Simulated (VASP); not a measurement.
# VN2 (I4/mcm) in VASP: notebook

VN2 is run at these levels: PBE; tasks: single point.

All numbers are computed with VASP 6.6.1; they aren't measurements. Logs are shortened: lines on timing, memory, paths and dates and some standing lists are left out, and cuts for length are marked.

### 1 The cell of the first run

It takes space group I4/mcm (No. 140, tetragonal). Conventional cell: a = 4.301 Å, b = 4.301 Å, c = 4.983 Å, α = 90.00°, β = 90.00°, γ = 90.00°. V (site symmetry 422) has 8 N at 2.13 Å and 2 V at 2.49 Å within 2.8 Å. Within 1.9 Å of N (site symmetry m2m) lie 1 N at 1.40 Å.

### 2 Single point, PBE

Contents of INCAR:

```
SYSTEM = VN2
PREC = Accurate
ENCUT = 520
EDIFF = 1E-6
ISMEAR = 0
SIGMA = 0.1
LREAL = .FALSE.
LASPH = .TRUE.
NELM = 80
ALGO = Normal
ISIF = 2
LWAVE = .FALSE.
LCHARG = .TRUE.
GGA = PE
LELF = .TRUE.
LVHAR = .TRUE.
NBANDS = 32
```

Contents of KPOINTS:

```
regular mesh
0
G
  8 8 8
  0 0 0
```

Contents of POSCAR:

```
VN2
1.0
   -2.1507500000      2.1507500000      2.4913500000
    2.1507500000     -2.1507500000      2.4913500000
    2.1507500000      2.1507500000     -2.4913500000
V N
2 4
Direct
    0.2500000000      0.2500000000      0.0000000000
    0.7500000000      0.7500000000      0.0000000000
    0.1151000000      0.6151000000      0.7302000000
    0.6151000000      0.8849000000      0.5000000000
    0.8849000000      0.3849000000      0.2698000000
    0.3849000000      0.1151000000      0.5000000000
```

Potentials or basis: VASP PAW PBE potentials, release 64 (V_sv, N).

Started as:

```
$ cat potpaw_PBE.64/V_sv/POTCAR potpaw_PBE.64/N/POTCAR > POTCAR
$ mpirun -np 1 vasp_std > vasp.out
```

OUTCAR:

```text
SYSTEM = VN2
   PREC = Accurate
   ENCUT = 520
   EDIFF = 1E-6
   ISMEAR = 0
   LREAL = .FALSE.
   LASPH = .TRUE.
   NELM = 80
   ISIF = 2
   GGA = PE

 ion  position               nearest neighbor table
   1  0.250  0.250  0.000-   5 2.13   3 2.13   4 2.13   6 2.13   6 2.13   3 2.13   4 2.13   5 2.13
                             2 2.49   2 2.49
   2  0.750  0.750  0.000-   5 2.13   3 2.13   4 2.13   6 2.13   4 2.13   6 2.13   3 2.13   5 2.13
                             1 2.49   1 2.49
   3  0.115  0.615  0.730-   5 1.40   1 2.13   1 2.13   2 2.13   2 2.13
   4  0.615  0.885  0.500-   6 1.40   2 2.13   1 2.13   2 2.13   1 2.13
   5  0.885  0.385  0.270-   3 1.40   2 2.13   1 2.13   2 2.13   1 2.13
   6  0.385  0.115  0.500-   4 1.40   1 2.13   2 2.13   1 2.13   2 2.13

  LATTYP: Found a body centered tetragonal cell.
 ALAT       =     4.3015000000
 C/A-ratio  =     1.1583633616

  Lattice vectors:

 A1 = (  -2.1507500000,   2.1507500000,   2.4913500000)
 A2 = (   2.1507500000,  -2.1507500000,   2.4913500000)
 A3 = (   2.1507500000,   2.1507500000,  -2.4913500000)

Analysis of symmetry for initial positions (statically):
=====================================================================
 Subroutine PRICEL returns:
 Original cell was already a primitive cell.

 Routine SETGRP: Setting up the symmetry group for a
 body centered tetragonal supercell.

 Subroutine GETGRP returns: Found 16 space group operations
 (whereof  8 operations were pure point group operations)
 out of a pool of 16 trial point group operations.

The static configuration has the point symmetry C_4h.
 The point group associated with its full space group is D_4h.

Analysis of symmetry for dynamics (positions and initial velocities):
=====================================================================
 Subroutine PRICEL returns:
 Original cell was already a primitive cell.

 Routine SETGRP: Setting up the symmetry group for a
 body centered tetragonal supercell.

 Subroutine GETGRP returns: Found 16 space group operations
 (whereof  8 operations were pure point group operations)
 out of a pool of 16 trial point group operations.

The dynamic configuration has the point symmetry C_4h.
 The point group associated with its full space group is D_4h.

 Subroutine INISYM returns: Found 16 space group operations
 (whereof  8 operations are pure point group operations),
 and found     1 'primitive' translations

----------------------------------------------------------------------------------------

                                     Primitive cell

  volume of cell :      46.0972
[... 97 lines left out ...]
   EDIFF  = 0.1E-05   stopping-criterion for ELM
   LREAL  =      F    real-space projection
   EDIFFG = 0.1E-04   stopping-criterion for IOM
   NSW    =      0    number of steps for IOM
   IBRION =     -1    ionic relax: 0-MD 1-quasi-New 2-CG
   NFREE  =      0    steps in history (QN), initial steepest desc. (CG)
   ISIF   =      2    stress and relaxation
   ISYM   =      2    0-nonsym 1-usesym 2-fastsym
   POTIM  = 0.5000    time-step for ionic-motion
   TEBEG  =    0.0;   TEEND  =   0.0 temperature during run
   PSTRESS=    0.0 pullay stress
   NELECT =      46.0000    total number of electrons
   NUPDOWN=      -1.0000    fix difference up-down
   EMIN   =  10.00;   EMAX   =-10.00  energy-range for DOS
   EFERMI =   0.00;   METHOD = LEGACY
   ISMEAR =     0;   SIGMA  =   0.10  broadening in eV -4-tet -1-fermi 0-gaus
   EFERMI_NEDOS =   21; number of points for ismear=-14 and -15
   IALGO  =     38    algorithm
   IMIX   =      4    mixing-type and parameters
     AMIX     =   0.40;   BMIX     =  1.00
     AMIX_MAG =   1.60;   BMIX_MAG =  1.00
  volume/ion in A,a.u.               =       7.68        51.85
  Fermi-wavevector in a.u.,A,eV,Ry     =   1.635947  3.091492 36.413581  2.676323
  Thomas-Fermi vector in A             =   2.727335
   LORBIT       =      0    0 simple, 1 ext, 2 COOP (PROOUT), +10 PAW based schemes
   GGA     = PE    functional components
   LHFCALC =     F    Hartree Fock is set to
   AEXX    =    0.0000 exact exchange contribution
   IVDW    =     0    specifies the selected vdW correction
   LEPSILON=     F    determine dielectric tensor
   LRPA    =     F    only Hartree local field effects (RPA)
 non-spin polarized calculation
 Gauss-broadening in eV      SIGMA  =   0.10
  energy-cutoff  :      520.00
  volume of cell :       46.10
 maximum number of plane-waves:      1268
 NGX is ok and might be reduce to    30
   NGX = 15   NGY = 15   NGZ = 15

 number of electron      46.0000009 magnetization

 Free energy of the ion-electron system (eV)
  ---------------------------------------------------
  ext. energy  EPLUGINS =         0.00000000
  ---------------------------------------------------
  free energy    TOTEN  =       -53.34769933 eV

  energy without entropy =      -53.33497454  energy(sigma->0) =      -53.34133693

 E-fermi :  11.4450     XC(G=0): -13.6655

 val. band max:       11.4184357452   @ k =   0.5000   0.5000   0.3750
 cond. band min:      11.4469046686   @ k =   0.3750   0.1250   0.1250
 fundamental gap:      0.0284689234
 Fermi energy:        11.4450481741

 k-point     1 :       0.0000    0.0000    0.0000
  band No.  band energies     occupation
      1     -54.1698      2.00000
      2     -54.0086      2.00000
      3     -28.2477      2.00000
      4     -28.0252      2.00000
      5     -28.0252      2.00000
      6     -28.0152      2.00000
[... 829 lines left out ...]
     31      14.6857      0.00000
     32      14.6857      0.00000

 [... further k-points ...]
[... 5 lines left out ...]
  --------------------------------------------------------------------------------------
  -------------------------------------------------------------------------------------
  Total       -0.0134771     -0.0134771     -0.2475136      0.0000000     -0.0000000      0.0000000
  in kB       -0.4684176     -0.4684176     -8.6027037      0.0000000     -0.0000000      0.0000000
  external PRESSURE =      -3.1798463 kB  Pullay stress =       0.0000000 kB

 VOLUME and BASIS-vectors are now :
 -----------------------------------------------------------------------------
  energy-cutoff  :      520.00
  volume of cell :       46.10
      direct lattice vectors                 reciprocal lattice vectors
    -2.150750000  2.150750000  2.491350000     0.000000000  0.232477043  0.200694403
     2.150750000 -2.150750000  2.491350000     0.232477043  0.000000000  0.200694403
     2.150750000  2.150750000 -2.491350000     0.232477043  0.232477043  0.000000000

 POSITION                                       TOTAL-FORCE (eV/Angst)
 -----------------------------------------------------------------------------------
      0.00000      0.00000      1.24568         0.000000     -0.000000     -0.000000
      0.00000      0.00000      3.73703         0.000000     -0.000000     -0.000000
      2.64585      0.49510      0.00000        -0.273973     -0.273973      0.000000
      1.65565      0.49510      2.49135         0.273973     -0.273973     -0.000000
     -0.49510      1.65565      2.49135         0.273973      0.273973     -0.000000
      0.49510      1.65565      0.00000        -0.273973      0.273973     -0.000000
 -----------------------------------------------------------------------------------
    total drift:                                0.000000      0.000000     -0.000000

  FREE ENERGIE OF THE ION-ELECTRON SYSTEM (eV)
  ---------------------------------------------------
  free  energy   TOTEN  =       -53.3476993291 eV

  energy  without entropy=      -53.3349745370  energy(sigma->0) =      -53.34133693
```

OSZICAR:

```text
N       E                     dE             d eps       ncg     rms          rms(c)
DAV:   1     0.574883594421E+03    0.57488E+03   -0.26340E+04  3776   0.163E+03
DAV:   2    -0.219591455207E+02   -0.59684E+03   -0.55630E+03  4192   0.514E+02
DAV:   3    -0.647716788667E+02   -0.42813E+02   -0.41640E+02  4232   0.143E+02
DAV:   4    -0.657311553520E+02   -0.95948E+00   -0.95051E+00  4848   0.202E+01
DAV:   5    -0.657470348392E+02   -0.15879E-01   -0.15867E-01  4312   0.243E+00    0.416E+01
DAV:   6    -0.607199640776E+02    0.50271E+01   -0.84922E+01  4552   0.766E+01    0.272E+01
DAV:   7    -0.544208902915E+02    0.62991E+01   -0.38430E+01  4208   0.655E+01    0.174E+01
DAV:   8    -0.533727769525E+02    0.10481E+01   -0.37179E+00  3944   0.173E+01    0.414E+00
DAV:   9    -0.533577044984E+02    0.15072E-01   -0.29290E-01  4752   0.446E+00    0.120E+00
DAV:  10    -0.533474602107E+02    0.10244E-01   -0.47068E-02  3968   0.216E+00    0.516E-01
DAV:  11    -0.533489127468E+02   -0.14525E-02   -0.33812E-03  3848   0.586E-01    0.433E-01
DAV:  12    -0.533478260032E+02    0.10867E-02   -0.36839E-03  4184   0.686E-01    0.111E-01
DAV:  13    -0.533477227275E+02    0.10328E-03   -0.23693E-04  3816   0.139E-01    0.429E-02
DAV:  14    -0.533476995735E+02    0.23154E-04   -0.48430E-05  4440   0.567E-02    0.688E-03
DAV:  15    -0.533476993291E+02    0.24441E-06   -0.45707E-06  3400   0.163E-02
   1 F= -.53347699E+02 E0= -.53341337E+02  d E =-.127248E-01
```

stdout:

```text
POSCAR found type information on POSCAR V N
 POSCAR found :  2 types and       6 ions
 scaLAPACK will be used
 LDA part: xc-table for (Slater+PW92), standard interpolation
 POSCAR, INCAR and KPOINTS ok, starting setup
 FFT: planning ... GRIDC
 FFT: planning ... GRID_SOFT
 FFT: planning ... GRID
 WAVECAR not read
 entering main loop
```

Wall time 46 s (1 thread of Intel Xeon 6975P-C (Granite Rapids), shared host); peak memory 0.2 GiB.

What came out:

```
Free energy            : -53.3477 eV
Pressure               : -0.3 GPa
Largest force          : 0.387 eV/Å
Band gap on the k mesh : zero (band 23 reaches 11.62 eV, above the bottom of band 24 at 11.29 eV)
```

Forces in eV/Å, atoms in the order of the input:
```
V    0.000  0.000  0.000
V    0.000  0.000  0.000
N   -0.274 -0.274  0.000
N    0.274 -0.274  0.000
N    0.274  0.274  0.000
N   -0.274  0.274  0.000
```

Stress tensor (GPa, compression positive):
```
-0.05  0.00  0.00
 0.00 -0.05  0.00
 0.00  0.00 -0.86
```

Levels at points of the mesh, in eV from the Fermi level:
| k point | band 21 | band 22 | band 23 | band 24 | band 25 | band 26 |
| --- | --- | --- | --- | --- | --- | --- |
| (0.00, 0.00, 0.00) | -2.64 | -2.61 | -2.61 | 0.75 | 0.93 | 0.93 |
| (0.50, 0.00, 0.00) | -3.17 | -3.17 | 0.17 | 0.17 | 0.74 | 0.74 |
| (0.50, 0.50, 0.00) | -2.78 | -2.56 | -1.37 | 0.01 | 0.81 | 1.11 |
| (0.50, 0.50, 0.50) | -2.13 | -0.27 | -0.16 | -0.08 | -0.07 | 0.02 |

Caveat: the run has no spin polarisation.

### 3 Single point, PBE

Contents of INCAR:

```
PREC     = Accurate       # precision mode
ENCUT    = 520            # plane-wave cutoff, eV
EDIFF    = 1E-6           # SCF threshold, eV
ISMEAR   = 0              # smearing method
SIGMA    = 0.1            # smearing width, eV
LREAL    = F              # projectors in reciprocal space
LASPH    = T              # aspherical terms in the spheres
NELM     = 100            # most SCF steps
ALGO     = Normal         # electronic algorithm
ISIF     = 2              # what is computed and relaxed
LWAVE    = F              # write WAVECAR
LCHARG   = F              # write CHGCAR
GGA      = PE             # functional
NBANDS   = 32             # bands
```

Contents of KPOINTS:

```
Automatic mesh
0
Gamma
  8 8 8
  0.5 0.5 0.5
```

POSCAR is that of step 2.

Potentials or basis: VASP PAW PBE potentials, release 64 (V_sv, N).

Started as:

```
$ cat potpaw_PBE.64/V_sv/POTCAR potpaw_PBE.64/N/POTCAR > POTCAR
$ mpirun -np 1 vasp_std > vasp.out
```

Run time: 46 s. Hardware: 1 thread of Intel Xeon 6975P-C (Granite Rapids), shared host; peak memory 0.2 GiB.

It converged, with:

| Item | Value |
| --- | --- |
| Free energy | -53.3466 eV |
| Pressure | -0.3 GPa |
| Largest force | 0.366 eV/Å |
| Band gap on the k mesh | zero (band 23 reaches 11.59 eV, above the bottom of band 24 at 11.35 eV) |

Forces on the atoms (eV/Å):
```
V    0.000  0.000  0.000
V    0.000  0.000  0.000
N   -0.259 -0.259  0.000
N    0.259 -0.259  0.000
N    0.259  0.259  0.000
N   -0.259  0.259  0.000
```

Stress tensor (GPa, compression positive):
```
 0.17  0.00  0.00
 0.00  0.17  0.00
 0.00  0.00 -1.17
```

Levels at points of the mesh, in eV from the Fermi level:
| k point | band 19 | band 20 | band 21 | band 22 | band 23 | band 24 | band 25 | band 26 | band 27 | band 28 |
| --- | --- | --- | --- | --- | --- | --- | --- | --- | --- | --- |
| (0.06, 0.06, 0.06) | -3.72 | -3.01 | -2.76 | -2.47 | -2.33 | 0.63 | 0.89 | 1.03 | 1.07 | 2.08 |

Caveat: the run has no spin polarisation. With open d or f shells a metallic result of PBE can be an artefact of self-interaction; +U or a hybrid may open a gap.

### 4 Single point, PBE

Contents of INCAR:

```
PREC = Accurate
ENCUT = 520
EDIFF = 1E-6
ISMEAR = 0
SIGMA = 0.1
LREAL = False
LASPH = True
NELM = 60
ALGO = Normal
ISIF = 2
LWAVE = False
LCHARG = True
GGA = PE
LELF = True
LVHAR = True
NBANDS = 32
```

Contents of KPOINTS:

```
regular mesh
0
Gamma
  10 10 10
```

POSCAR is that of step 3.

Started as:

```
$ cat potpaw_PBE.64/V_sv/POTCAR potpaw_PBE.64/N/POTCAR > POTCAR
$ mpirun -np 1 vasp_std > vasp.out
```

Wall time 72 s (1 thread of Intel Xeon 6975P-C (Granite Rapids), shared host); peak memory 0.24 GiB.

Results (log left out):

| Property | Result |
| --- | --- |
| Free energy | -53.3482 eV |
| Pressure | -0.3 GPa |
| Largest force | 0.374 eV/Å |
| Band gap on the k mesh | zero (band 23 reaches 11.64 eV, above the bottom of band 24 at 11.29 eV) |

Forces in eV/Å, atoms in the order of the input:
```
V    0.000  0.000  0.000
V    0.000  0.000  0.000
N   -0.264 -0.264  0.000
N    0.264 -0.264  0.000
N    0.264  0.264  0.000
N   -0.264  0.264  0.000
```

Stress tensor (GPa, compression positive):
```
 0.19  0.00  0.00
 0.00  0.19  0.00
 0.00  0.00 -1.28
```

Levels at points of the mesh, in eV from the Fermi level:
```csv
k point,band 20,band 21,band 22,band 23,band 24,band 25,band 26,band 27
"(0.00, 0.00, 0.00)",-2.90,-2.65,-2.62,-2.62,0.75,0.93,0.93,1.33
"(0.50, 0.00, 0.00)",-3.38,-3.17,-3.17,0.16,0.16,0.74,0.74,1.05
"(0.50, 0.50, 0.00)",-4.61,-2.78,-2.56,-1.38,0.00,0.80,1.10,1.83
"(0.50, 0.50, 0.50)",-2.14,-2.14,-0.28,-0.16,-0.08,-0.08,0.02,1.94
```

Caveat: the run has no spin polarisation.

### 5 Summary

| k mesh | gap on the mesh (eV) | pressure (GPa) | largest force (eV/Å) |
| --- | --- | --- | --- |
| 8 × 8 × 8 | none | -0.3 | 0.39 |
| 8 × 8 × 8, shifted | none | -0.3 | 0.37 |
| 10 × 10 × 10 | none | -0.3 | 0.37 |

Alike in all rows: task single point; level PBE; potentials or basis VASP PAW PBE potentials, release 64 (V_sv, N); no spin polarisation; cell as given; cutoff (eV) 520; smearing gaussian 0.1 eV.

Every run on the cell as given and a fine mesh finds a metal.

Caveats: the run has no spin polarisation.

Absolute energies hang on the potentials; compare differences alone.
